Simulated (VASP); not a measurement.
A run of VASP 6.6.1 is set up as follows.

Contents of INCAR:

```
PREC = Accurate ; ENCUT = 600
EDIFF = 1E-6 ; ISMEAR = 0
SIGMA = 0.02 ; LREAL = F
LASPH = T ; NELM = 80
ALGO = Normal ; ISIF = 4
LWAVE = F ; LCHARG = F
GGA = PE ; IBRION = 2
NSW = 50 ; EDIFFG = -0.01
```

KPOINTS

```
Automatic mesh
0
Gamma
  6 6 6
```

Contents of POSCAR:

```
Se
1.0
    4.6380686467      0.0000000000      0.0000000000
   -2.3190343233      4.0166852725      0.0000000000
    0.0000000000      0.0000000000      5.0903914986
Se
3
Direct
    0.2146772546      0.0000000000      0.3333333333
    0.0000000000      0.2146772546      0.6666666667
    0.7853227454      0.7853227454      0.0000000000
```

Potentials or basis: VASP PAW PBE potentials, release 64 (Se).

Command:

```console
$ cat potpaw_PBE.64/Se/POTCAR > POTCAR
$ mpirun -np 1 vasp_std > vasp.out
```

Problem. Predict the band gap on the k mesh.

Solution. 1.16 eV (least direct gap 1.40 eV).

Final structure:
```yaml
crystal:
  lattice:
    - [4.66719, 0.00000, 0.00000]
    - [-2.33360, 4.04191, 0.00000]
    - [0.00000, 0.00000, 5.02706]
  atoms:
    - { symbol: Se, position: [0.21155, 0.00000, 0.33333] }
    - { symbol: Se, position: [0.00000, 0.21155, 0.66667] }
    - { symbol: Se, position: [0.78845, 0.78845, 0.00000] }
```

A k mesh can miss the band edges.

The PBE cell relaxation behind this (3 atoms in its input) took 2.3 min of wall time on one MPI rank of Intel Xeon Platinum 8488C (Sapphire Rapids). The host was shared, so the time is rough.
